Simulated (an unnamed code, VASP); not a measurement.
## One calculation of Se, two programs

```
Se
1.0
     1.92500    1.11140    0.88167
    -1.92500    1.11140    0.88167
     0.00000   -2.22280    0.88167
Se
1
Direct
  0.00000 0.00000 0.00000
```

Alike in both runs: task relaxation of cell and atoms; functional PBEsol; k mesh 22 × 22 × 22; occupations gaussian, width 0.05 eV; no spin polarisation.

|  | VASP | unnamed code |
| --- | --- | --- |
| version | VASP 6.6.1 | unnamed code |
| potentials or method | VASP PAW PBE potentials, release 64 (Se), cutoff 600 eV | scalar-relativistic, plane waves, PAW |
| valence electrons in the cell | 6 | 16 |

The unnamed code gave:

| Quantity | Value |
| --- | --- |
| gap on the k mesh at the Fermi level, each at its own relaxed structure (eV) | none |
| relaxed volume (Å³/atom) | 21.61 |
| relaxed length of the cell vector where the two differ most in proportion (Å) | 2.786 |

Task: Which values does VASP return?

Result: gap on the k mesh at the Fermi level, each at its own relaxed structure (eV): none; relaxed volume (Å³/atom): 21.58; relaxed length of the cell vector where the two differ most in proportion (Å): 2.785.

VASP's potentials were made for PBE, not for PBEsol. A gap of «none» marks a metal or a gap that the smearing closes. VASP's potentials hold 6 valence electrons a cell and the unnamed code's 16, so a difference there can come from the potentials and not from the codes.

Noted on VASP's run: the volume moved by over 15 %.

Time and hardware:

- unnamed code: 6.2 min of wall time on 1 thread of an Arm Neoverse V1, started by `dft run input.yaml --threads 1 --pin off --max-ram 2560MiB --backend cpu --events-out ev --progress --plain --runs-dir out`.

Each time is that of a single run on a host shared with other jobs, which can slow it. The unnamed code's time covers its whole relaxation, of 26 steps. The unnamed code was a development build. These times show the scale of the cost.
